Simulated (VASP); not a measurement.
NdZrS2: single point with PBE

Crystal: NdZrS2.

```
CELL_PARAMETERS angstrom
3.58387 0.00000 0.00000
-1.79194 3.10373 0.00000
0.00000 0.00000 7.25845
ATOMIC_POSITIONS crystal
Nd 0.66667 0.33333 0.50000
Zr 0.66667 0.33333 0.00000
S 0.33333 0.66667 0.22373
S 0.33333 0.66667 0.77627
```

```json
{"Program": "VASP 6.6.1", "Task": "single point", "Functional": "PBE", "Potentials or basis": "VASP PAW PBE potentials, release 64 (Nd_3, Zr_sv, S), 4f in core", "Cutoff": "500 eV", "k mesh": "12 × 12 × 6", "Occupations": "gaussian, width 0.1 eV", "Spin": "no spin polarisation"}
```

```json
{"Pressure": "3.3 GPa", "Band gap on the k mesh": "zero (an odd number of electrons rules out a gap without spin polarisation)"}
```

Forces in eV/Å, atoms in the order of the input:
```
Nd   0.000  0.000  0.000
Zr   0.000  0.000  0.000
S    0.000  0.000  0.002
S    0.000  0.000 -0.002
```

Levels at points of the mesh, in eV from the Fermi level:
| k point | band 13 | band 14 | band 15 | band 16 | band 17 | band 18 | band 19 | band 20 | band 21 | band 22 |
| --- | --- | --- | --- | --- | --- | --- | --- | --- | --- | --- |
| (0.00, 0.00, 0.00) | -3.46 | -3.01 | -3.01 | -2.69 | -1.96 | 0.70 | 0.70 | 1.87 | 2.07 | 2.07 |
| (0.50, 0.00, 0.00) | -5.05 | -4.27 | -4.06 | -2.99 | -1.61 | 0.08 | 2.23 | 3.01 | 3.09 | 3.21 |
| (0.00, 0.00, 0.50) | -3.41 | -3.41 | -3.02 | -3.02 | 0.08 | 0.36 | 0.93 | 0.93 | 1.21 | 1.21 |
| (0.50, 0.00, 0.50) | -4.90 | -3.87 | -3.85 | -3.57 | -0.65 | -0.32 | 1.95 | 2.12 | 2.74 | 3.50 |

Run time: 84 s on 1 thread of Intel(R) Xeon(R) Platinum 8559C (Emerald Rapids), with other jobs on the host, peak memory 0.3 GiB.

Caveat: the cell stands under pressure; spin-orbit coupling is left out, which moves the levels of the heavy elements; the 4f electrons are frozen in the core, so they carry no moment and show no levels; the run has no spin polarisation. Spin polarisation is off, so any magnetic state and its effect on volume and gap are missing.
